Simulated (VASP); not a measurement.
Here is a VASP 6.6.1 calculation.

File INCAR:

```
PREC = Accurate
ENCUT = 520
EDIFF = 1E-6
ISMEAR = 0
SIGMA = 0.1
LREAL = False
LASPH = True
NELM = 80
ALGO = Normal
ISIF = 2
LWAVE = False
LCHARG = True
GGA = PE
LELF = True
LVHAR = True
NBANDS = 31
```

The input KPOINTS:

```
regular mesh
0
Gamma
  4 4 4
```

The input POSCAR:

```
Al3InSb4
1.0
   -3.1610997000      3.1610997000      6.3167974000
    3.1610997000     -3.1610997000      6.3167974000
    3.1610997000      3.1610997000     -6.3167974000
Al In Sb
3 1 4
Direct
    0.5000000000      0.5000000000      0.0000000000
    0.2500000000      0.7500000000      0.5000000000
    0.7500000000      0.2500000000      0.5000000000
    0.0000000000      0.0000000000      0.0000000000
    0.8684280000      0.8684280000      0.4780520000
    0.3903760000      0.3903760000      0.5219480000
    0.1315720000      0.6096240000      0.0000000000
    0.6096240000      0.1315720000      0.0000000000
```

Potentials or basis: VASP PAW PBE potentials, release 64 (Al, In_d, Sb).

Command:

```bash
$ cat potpaw_PBE.64/Al/POTCAR potpaw_PBE.64/In_d/POTCAR potpaw_PBE.64/Sb/POTCAR > POTCAR
$ mpirun -np 1 vasp_std > vasp.out
```

**Question.** Predict the pressure.

**Answer.** 0.1 GPa.

**Question.** Estimate the band gap on the k mesh.

**Answer.** 0.79 eV.

**Question.** Predict the largest force.

**Answer.** 0.013 eV/Å.

Forces on the atoms (eV/Å):
```
Al   0.000  0.000  0.000
Al   0.000  0.000  0.000
Al   0.000  0.000  0.000
In   0.000  0.000  0.000
Sb   0.008  0.008 -0.008
Sb  -0.008 -0.008 -0.008
Sb   0.008 -0.008  0.008
Sb  -0.008  0.008  0.008
```

Caveat: semilocal functionals underestimate gaps, and a narrow one can read as zero; spin-orbit coupling is left out, which moves the levels of the heavy elements. A k mesh can miss the band edges.

Cost: the PBE single point behind this (8 atoms in its input) took 1.8 min of wall time on one MPI rank of Intel Xeon 6975P-C (Granite Rapids). The host was shared with other jobs.
